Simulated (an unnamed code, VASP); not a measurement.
# One calculation of AlB2N3, two programs

```
CELL_PARAMETERS angstrom
3.36218 -0.00126 0.00337
-0.31594 5.03157 0.00237
-0.76850 -0.86510 6.83880
ATOMIC_POSITIONS crystal
Al 0.03952 0.21427 0.68347
Al 0.57931 0.71484 0.83925
B 0.27194 0.00333 0.05382
B 0.24884 0.52342 0.19112
B 0.73858 0.28207 0.31529
B 0.77249 0.80934 0.30945
N 0.87072 0.06306 0.41554
N 0.96804 0.55411 0.33095
N 0.08392 0.92679 0.85111
N 0.56153 0.38204 0.72210
N 0.40418 0.25879 0.15765
N 0.46092 0.76794 0.13026
```

Change from the starting cell: the structure that the rattled cell fell into.

Alike in both runs: functional PBE; k mesh 8 × 6 × 4; occupations gaussian, width 0.02 eV; no spin polarisation.

The unnamed code relaxed the structure, and its values are those at the end. VASP's run is a single point on that final structure, the one shown.

|  | VASP | unnamed code |
| --- | --- | --- |
| version | VASP 6.6.1 | unnamed code |
| potentials or method | VASP PAW PBE potentials, release 64 (Al, B, N), cutoff 520 eV | scalar-relativistic, plane waves, PAW |
| valence electrons in the cell | 48 | 48 |

|  | VASP | unnamed code | unnamed code less VASP |
| --- | --- | --- | --- |
| gap on the k mesh at the Fermi level (eV) | 2.32 | 2.32 | +0.010 |
| least direct gap on the mesh (eV) | 2.60 | 2.61 | +0.010 |
| pressure (GPa) | 0.0 | 0.0 | +0.03 |
| rms of the force components (eV/Å) | 0.012 | 0.003 | -0.0087 |

With one functional, cell and mesh, what is left measures potentials, basis and numerics.

Run times:

|  | unnamed code | VASP |
| --- | --- | --- |
| wall time | 289 s | not given |
| run on | 1 thread | 1 core |
| processor | Arm Neoverse N1 | Intel Xeon 6975P-C (Granite Rapids) |
| launch command | `dft run input.yaml --threads 1 --pin off --max-ram 2560MiB --backend cpu --events-out ev --progress --plain --runs-dir out` | `mpirun -np 1 vasp_std > vasp.out` |

Each time is that of a single run on a shared host, so it is rough. The unnamed code's time covers its whole relaxation, of 4 steps. The unnamed code was a development build. These times show the scale of the cost.
